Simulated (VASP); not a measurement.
Wanted: the native input for a VASP 6.6.1 run.

```
Task                   : single point
Functional             : PBEsol
Potentials or basis    : VASP PAW PBE potentials, release 64 (Ru_pv)
Cutoff                 : 500 eV
k mesh                 : 20 × 20 × 20
Occupations            : gaussian, width 0.1 eV
Spin                   : no spin polarisation
Dipole correction      : no
Further INCAR settings : ALGO = Normal; EDIFF = 1e-06; NBANDS = 13
```

The structure of Ru lies in POSCAR:

```
Ru
1.0
   -1.5091995783      1.5091995783      1.5091995783
    1.5091995783     -1.5091995783      1.5091995783
    1.5091995783      1.5091995783     -1.5091995783
Ru
1
Direct
    0.0000000000      0.0000000000      0.0000000000
```

This isn't the form of Ru at room conditions, which is hcp.

These files were run (other wordings do the same):

INCAR

```
SYSTEM = Ru
  PREC = Accurate
  ENCUT = 500
  EDIFF = 1E-6
  ISMEAR = 0
  SIGMA = 0.1
  LREAL = .False.
  LASPH = .True.
  NELM = 120
  ALGO = Normal
  ISIF = 2
  LWAVE = .False.
  LCHARG = .False.
  GGA = PS
  NBANDS = 13
  GGA_COMPAT = .False.
```

KPOINTS

```
Automatic mesh
0
Gamma
  20 20 20
  0 0 0
```

Potentials or basis: VASP PAW PBE potentials, release 64 (Ru_pv).

The run is started by

```bash
$ cat potpaw_PBE.64/Ru_pv/POTCAR > POTCAR
$ mpirun -np 1 vasp_std > vasp.out
```

Results of the run:

```json
{"Pressure": "0.0 GPa", "Band gap on the k mesh": "zero (bands 7 and 8 overlap by 3.70 eV)"}
```

Caveat: the PAW data sets were made with another functional, which shifts forces and pressure a little.

Wall time 29 s on 1 thread of Intel(R) Xeon(R) Processor (Emerald Rapids) (shared host), peak memory 0.16 GiB.
